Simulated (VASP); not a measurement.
# GaSbH in VASP: single point with PBEsol

Aim: the single point of GaSbH with PBEsol.

Everything below comes from runs of VASP 6.6.1. Logs are shortened: lines on timing, memory, paths and dates and some standing lists are left out, and cuts for length are marked.

## (1) The cell of the first run

The cell holds a wire or tube with vacuum around it, 12 atoms: a = 18.300 Å, b = 10.000 Å, c = 7.073 Å, α = 90.00°, β = 90.00°, γ = 90.00°.

## (2) Single point, PBEsol

INCAR

```
PREC     = Accurate       # precision mode
ENCUT    = 400            # plane-wave cutoff, eV
EDIFF    = 1E-6           # SCF threshold, eV
ISMEAR   = 0              # smearing method
SIGMA    = 0.05           # smearing width, eV
LREAL    = False          # projectors in reciprocal space
LASPH    = True           # aspherical terms in the spheres
NELM     = 120            # most SCF steps
ALGO     = Normal         # electronic algorithm
ISIF     = 2              # what is computed and relaxed
LWAVE    = False          # write WAVECAR
LCHARG   = False          # write CHGCAR
GGA      = PS             # functional
NBANDS   = 70             # bands
GGA_COMPAT= False
```

KPOINTS

```
Automatic mesh
0
Gamma
  1 1 5
```

POSCAR

```
GaSbH
1.0
   18.3000000000      0.0000000000      0.0000000000
    0.0000000000     10.0000000000      0.0000000000
    0.0000000000      0.0000000000      7.0734871759
Ga Sb H
4 4 4
Direct
    0.6288440328      0.4649114402      0.3419430817
    0.4447034363      0.5974161891      0.3175759203
    0.5552965637      0.5974161891      0.8175759203
    0.3711559672      0.4649114402      0.8419430817
    0.5688862041      0.6667995481      0.1704781411
    0.6821038500      0.5477208595      0.6581033427
    0.3178961500      0.5477208595      0.1581033427
    0.4311137959      0.6667995481      0.6704781411
    0.6389823112      0.3240733323      0.2489006033
    0.3610176888      0.3240733323      0.7489006033
    0.6855845027      0.3954021657      0.7720457807
    0.3144154973      0.3954021657      0.2720457807
```

Potentials or basis: VASP PAW PBE potentials, release 64 (Ga_d, Sb_d_GW, H).

Run with:

```bash
cat potpaw_PBE.64/Ga_d/POTCAR potpaw_PBE.64/Sb_d_GW/POTCAR potpaw_PBE.64/H/POTCAR > POTCAR
mpirun -np 1 vasp_std > vasp.out
```

OUTCAR:

```text
PREC = Accurate
   ENCUT = 400
   EDIFF = 1E-6
   ISMEAR = 0
   LREAL = False
   LASPH = True
   NELM = 120
   ISIF = 2
   GGA = PS

 ion  position               nearest neighbor table
   1  0.629  0.465  0.342-   9 1.57   6 2.58   5 2.60
   2  0.445  0.597  0.318-   5 2.59   8 2.60   7 2.63
   3  0.555  0.597  0.818-   8 2.59   5 2.60   6 2.63
   4  0.371  0.465  0.842-  10 1.57   7 2.58   8 2.60
   5  0.569  0.667  0.170-   2 2.59   1 2.60   3 2.60
   6  0.682  0.548  0.658-  11 1.72   1 2.58   3 2.63
   7  0.318  0.548  0.158-  12 1.72   4 2.58   2 2.63
   8  0.431  0.667  0.670-   3 2.59   4 2.60   2 2.60
   9  0.639  0.324  0.249-   1 1.57
  10  0.361  0.324  0.749-   4 1.57
  11  0.686  0.395  0.772-   6 1.72
  12  0.314  0.395  0.272-   7 1.72

  LATTYP: Found a simple orthorhombic cell.
 ALAT       =     7.0734871759
 B/A-ratio  =     1.4137298551
 C/A-ratio  =     2.5871256348

  Lattice vectors:

 A1 = (   0.0000000000,   0.0000000000,  -7.0734871759)
 A2 = (   0.0000000000,  10.0000000000,   0.0000000000)
 A3 = (  18.3000000000,   0.0000000000,   0.0000000000)

Analysis of symmetry for initial positions (statically):
=====================================================================
 Subroutine PRICEL returns:
 Original cell was already a primitive cell.

 Routine SETGRP: Setting up the symmetry group for a
 simple orthorhombic supercell.

 Subroutine GETGRP returns: Found  2 space group operations
 (whereof  1 operations were pure point group operations)
 out of a pool of  8 trial point group operations.

The static configuration has the point symmetry C_1 .
 The point group associated with its full space group is C_1h.

Analysis of symmetry for dynamics (positions and initial velocities):
=====================================================================
 Subroutine PRICEL returns:
 Original cell was already a primitive cell.

 Routine SETGRP: Setting up the symmetry group for a
 simple orthorhombic supercell.

 Subroutine GETGRP returns: Found  2 space group operations
 (whereof  1 operations were pure point group operations)
 out of a pool of  8 trial point group operations.

The dynamic configuration has the point symmetry C_1 .
 The point group associated with its full space group is C_1h.

 Subroutine INISYM returns: Found  2 space group operations
 (whereof  1 operations are pure point group operations),
 and found     1 'primitive' translations

----------------------------------------------------------------------------------------

                                     Primitive cell

  volume of cell :    1294.4482

  direct lattice vectors                    reciprocal lattice vectors
    18.300000000  0.000000000  0.000000000     0.054644809  0.000000000  0.000000000
     0.000000000 10.000000000  0.000000000     0.000000000  0.100000000  0.000000000
     0.000000000  0.000000000  7.073487176     0.000000000  0.000000000  0.141372986

  length of vectors
    18.300000000 10.000000000  7.073487176     0.054644809  0.100000000  0.141372986

  position of ions in fractional coordinates (direct lattice)
     0.628844033  0.464911440  0.341943082
     0.444703436  0.597416189  0.317575920
     0.555296564  0.597416189  0.817575920
     0.371155967  0.464911440  0.841943082
     0.568886204  0.666799548  0.170478141
     0.682103850  0.547720860  0.658103343
     0.317896150  0.547720860  0.158103343
     0.431113796  0.666799548  0.670478141
     0.638982311  0.324073332  0.248900603
     0.361017689  0.324073332  0.748900603
     0.685584503  0.395402166  0.772045781
     0.314415497  0.395402166  0.272045781

  ion indices of the primitive-cell ions
   primitive index   ion index
                 1           1
                 2           2
                 3           3
                 4           4
                 5           5
                 6           6
                 7           7
                 8           8
                 9           9
                10          10
                11          11
                12          12

----------------------------------------------------------------------------------------

 KPOINTS: Automatic mesh

Automatic generation of k-mesh.
 Grid dimensions read from file:
 generate k-points for:    1    1    5

 Generating k-lattice:

  Cartesian coordinates                     Fractional coordinates (reciprocal lattice)
     0.054644809  0.000000000  0.000000000     1.000000000  0.000000000  0.000000000
     0.000000000  0.100000000  0.000000000     0.000000000  1.000000000  0.000000000
     0.000000000  0.000000000  0.028274597     0.000000000  0.000000000  0.200000000

  Length of vectors
     0.054644809  0.100000000  0.028274597

  Shift w.r.t. Gamma in fractional coordinates (k-lattice)
     0.000000000  0.000000000  0.000000000

 Subroutine IBZKPT returns following result:
 ===========================================

 Found      3 irreducible k-points:

 Following reciprocal coordinates:
            Coordinates               Weight
  0.000000  0.000000  0.000000      1.000000
  0.000000  0.000000  0.200000      2.000000
  0.000000  0.000000  0.400000      2.000000
   k-points           NKPTS =      3   k-points in BZ     NKDIM =      3   number of bands    NBANDS=     70
   number of dos      NEDOS =    301   number of ions     NIONS =     12
   total plane-waves  NPLWV = 403200
   dimension x,y,z NGX =   120 NGY =   70 NGZ =   48
   dimension x,y,z NGXF=   240 NGYF=  140 NGZF=   96
   ions per type =               4   4   4
   NGX,Y,Z   is equivalent  to a cutoff of  10.90, 11.64, 11.28 a.u.
   NGXF,Y,Z  is equivalent  to a cutoff of  21.80, 23.27, 22.56 a.u.
 SYSTEM =  unknown system
   PREC   = accura    normal or accurate (medium, high low for compatibility)
   ISTART =      0    job   : 0-new  1-cont  2-samecut
   ICHARG =      2    charge: 1-file 2-atom 10-const
   ISPIN  =      1    spin polarized calculation?
   LNONCOLLINEAR =      F non collinear calculations
   LSORBIT =      F    spin-orbit coupling
   LASPH  =      T    aspherical Exc in radial PAW
   ENCUT  =  400.0 eV  29.40 Ry    5.42 a.u.  29.84 16.31 11.54*2*pi/ulx,y,z
   NELM   =    120;   NELMIN=  2; NELMDL= -5     # of ELM steps
   EDIFF  = 0.1E-05   stopping-criterion for ELM
   LREAL  =      F    real-space projection
   EDIFFG = 0.1E-04   stopping-criterion for IOM
   NSW    =      0    number of steps for IOM
   IBRION =     -1    ionic relax: 0-MD 1-quasi-New 2-CG
   NFREE  =      0    steps in history (QN), initial steepest desc. (CG)
   ISIF   =      2    stress and relaxation
   ISYM   =      2    0-nonsym 1-usesym 2-fastsym
   POTIM  = 0.5000    time-step for ionic-motion
   TEBEG  =    0.0;   TEEND  =   0.0 temperature during run
   PSTRESS=    0.0 pullay stress
   NELECT =     116.0000    total number of electrons
   NUPDOWN=      -1.0000    fix difference up-down
   EMIN   =  10.00;   EMAX   =-10.00  energy-range for DOS
   EFERMI =   0.00;   METHOD = LEGACY
   ISMEAR =     0;   SIGMA  =   0.05  broadening in eV -4-tet -1-fermi 0-gaus
   EFERMI_NEDOS =   21; number of points for ismear=-14 and -15
   IALGO  =     38    algorithm
   IMIX   =      4    mixing-type and parameters
     AMIX     =   0.40;   BMIX     =  1.00
     AMIX_MAG =   1.60;   BMIX_MAG =  1.00
  volume/ion in A,a.u.               =     107.87       727.95
  Fermi-wavevector in a.u.,A,eV,Ry     =   0.732598  1.384410  7.302252  0.536700
  Thomas-Fermi vector in A             =   1.825101
   LORBIT       =      0    0 simple, 1 ext, 2 COOP (PROOUT), +10 PAW based schemes
   GGA     = PS    functional components
   LHFCALC =     F    Hartree Fock is set to
   AEXX    =    0.0000 exact exchange contribution
   IVDW    =     0    specifies the selected vdW correction
   LEPSILON=     F    determine dielectric tensor
   LRPA    =     F    only Hartree local field effects (RPA)
 non-spin polarized calculation
 Gauss-broadening in eV      SIGMA  =   0.05
  energy-cutoff  :      400.00
  volume of cell :     1294.45
 maximum number of plane-waves:     23515
 NGX is ok and might be reduce to   120

 number of electron     115.9999991 magnetization

 Free energy of the ion-electron system (eV)
  ---------------------------------------------------
  ext. energy  EPLUGINS =         0.00000000
  ---------------------------------------------------
  free energy    TOTEN  =       -40.83307760 eV

  energy without entropy =      -40.83307760  energy(sigma->0) =      -40.83307760

 E-fermi :  -3.4779     XC(G=0):  -2.7209

 val. band max:       -3.7270328865   @ k =   0.0000   0.0000   0.0000
 cond. band min:      -2.0310478917   @ k =   0.0000   0.0000   0.0000
 fundamental gap:      1.6959849948
 Fermi energy:        -3.4778640178

 k-point     1 :       0.0000    0.0000    0.0000
  band No.  band energies     occupation
      1     -31.3506      2.00000
      2     -31.3506      2.00000
      3     -31.3227      2.00000
      4     -31.3227      2.00000
      5     -31.2937      2.00000
      6     -31.2937      2.00000
[... 62 lines left out ...]
     69       0.9079      0.00000
     70       1.1230      0.00000

 k-point     2 :       0.0000    0.0000    0.2000
  band No.  band energies     occupation
      1     -31.3507      2.00000
      2     -31.3507      2.00000
      3     -31.3227      2.00000
      4     -31.3227      2.00000
      5     -31.2937      2.00000
      6     -31.2937      2.00000
[... 62 lines left out ...]
     69       1.0136      0.00000
     70       1.0940      0.00000

 k-point     3 :       0.0000    0.0000    0.4000
  band No.  band energies     occupation
      1     -31.3507      2.00000
      2     -31.3507      2.00000
      3     -31.3227      2.00000
      4     -31.3227      2.00000
      5     -31.2937      2.00000
      6     -31.2937      2.00000
[... 62 lines left out ...]
     69       1.1175      0.00000
     70       1.2063      0.00000

------------------------ aborting loop because EDIFF is reached ----------------------------------------

  FORCE on cell =-STRESS in cart. coord.  units (eV):
  Direction    XX          YY          ZZ          XY          YZ          ZX
  --------------------------------------------------------------------------------------
  -------------------------------------------------------------------------------------
  Total       -0.6321641     -0.7530756     -0.6130718      0.0000000     -0.0951672      0.0000000
  in kB       -0.7824484     -0.9321042     -0.7588173      0.0000000     -0.1177913      0.0000000
  external PRESSURE =      -0.8244567 kB  Pullay stress =       0.0000000 kB

 VOLUME and BASIS-vectors are now :
 -----------------------------------------------------------------------------
  energy-cutoff  :      400.00
  volume of cell :     1294.45
      direct lattice vectors                 reciprocal lattice vectors
    18.300000000  0.000000000  0.000000000     0.054644809  0.000000000  0.000000000
     0.000000000 10.000000000  0.000000000     0.000000000  0.100000000  0.000000000
     0.000000000  0.000000000  7.073487176     0.000000000  0.000000000  0.141372986

 POSITION                                       TOTAL-FORCE (eV/Angst)
 -----------------------------------------------------------------------------------
     11.50785      4.64911      2.41873         0.009489     -0.019919     -0.008020
      8.13807      5.97416      2.24637         0.003110      0.002069     -0.001918
     10.16193      5.97416      5.78311        -0.003110      0.002069     -0.001918
      6.79215      4.64911      5.95547        -0.009489     -0.019919     -0.008020
     10.41062      6.66800      1.20587        -0.002170      0.002749     -0.003363
     12.48250      5.47721      4.65509        -0.000005      0.010586     -0.009461
      5.81750      5.47721      1.11834         0.000005      0.010586     -0.009461
      7.88938      6.66800      4.74262         0.002170      0.002749     -0.003363
     11.69338      3.24073      1.76060        -0.004076      0.019912      0.012122
      6.60662      3.24073      5.29734         0.004076      0.019912      0.012122
     12.54620      3.95402      5.46106         0.003798     -0.015397      0.010640
      5.75380      3.95402      1.92431        -0.003798     -0.015397      0.010640
 -----------------------------------------------------------------------------------
    total drift:                                0.000000     -0.000546      0.004138

  FREE ENERGIE OF THE ION-ELECTRON SYSTEM (eV)
  ---------------------------------------------------
  free  energy   TOTEN  =       -40.8330775990 eV

  energy  without entropy=      -40.8330775990  energy(sigma->0) =      -40.83307760
```

Run time: 14 min. Hardware: 1 thread of Intel Xeon 6975P-C (Granite Rapids), shared host; peak memory 0.88 GiB.

What came out:

| Quantity | Value |
| --- | --- |
| Free energy | -40.8331 eV |
| Largest force | 0.024 eV/Å |
| Band gap on the k mesh | 1.70 eV |

Forces on the atoms (eV/Å):
```
Ga   0.009 -0.020 -0.008
Ga   0.003  0.002 -0.002
Ga  -0.003  0.002 -0.002
Ga  -0.009 -0.020 -0.008
Sb  -0.002  0.003 -0.003
Sb   0.000  0.011 -0.009
Sb   0.000  0.011 -0.009
Sb   0.002  0.003 -0.003
H   -0.004  0.020  0.012
H    0.004  0.020  0.012
H    0.004 -0.015  0.011
H   -0.004 -0.015  0.011
```

Levels at points of the mesh, in eV from the valence-band top:
```
           k point  band 55  band 56  band 57  band 58  band 59  band 60  band 61  band 62
(0.00, 0.00, 0.00)    -0.53    -0.47    -0.26     0.00     1.70     2.03     2.83     2.85
```

Caveat: the PAW data sets were made with another functional, which shifts forces and pressure a little; spin-orbit coupling is left out, which moves the levels of the heavy elements.
